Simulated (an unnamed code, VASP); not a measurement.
**Bi2Se3 in VASP and in the unnamed code**

```xyz
5
Lattice="2.0715 1.1960 9.4752 -2.0715 1.1960 9.4752 0.0000 -2.3919 9.4752" Properties=species:S:1:pos:R:3 pbc="T T T"
Bi    0.0000    0.0000   11.3953
Bi    0.0000    0.0000   17.0302
Se    0.0000    0.0000    0.0000
Se    0.0000    0.0000    5.9798
Se    0.0000    0.0000   22.4457
```

Alike in both runs: functional PBE; dispersion D3(BJ); k mesh 6 × 6 × 6; occupations gaussian, width 0.02 eV; no spin polarisation.

The unnamed code relaxed the structure, and its values are those at the end. VASP's run is a single point on that final structure, the one shown.

|  | VASP | unnamed code |
| --- | --- | --- |
| version | VASP 6.6.1 | unnamed code |
| potentials or method | VASP PAW PBE potentials, release 64 (Bi_d, Se) | scalar-relativistic, plane waves, PAW |
| plane-wave cutoff (eV) | 520 | 420 |
| valence electrons in the cell | 48 | 78 |

```csv
,VASP,unnamed code,unnamed code less VASP
gap on the k mesh at the Fermi level (eV),0.16,0.16,+0.002
least direct gap on the mesh (eV),0.16,0.16,+0.002
pressure (GPa),0.0,0.0,-0.02
rms of the force components (eV/Å),0.005,0.000,-0.0050
```

VASP's potentials hold 48 valence electrons a cell and the unnamed code's 78, so a difference there can come from the potentials and not from the codes.

Spin-orbit coupling is off throughout.

Cost of the runs:

- unnamed code: 20 s of wall time on 2 threads of an AMD EPYC 9R45 (Zen 5), started by `dft run input.yaml --threads 2 --pin off --max-ram 5120MiB --backend cpu --events-out ev --progress --plain --runs-dir out`.

Each time is that of a single run on a shared host, so it is rough. The unnamed code's time covers its whole relaxation, of 8 steps. The unnamed code was a development build. These times show the scale of the cost.
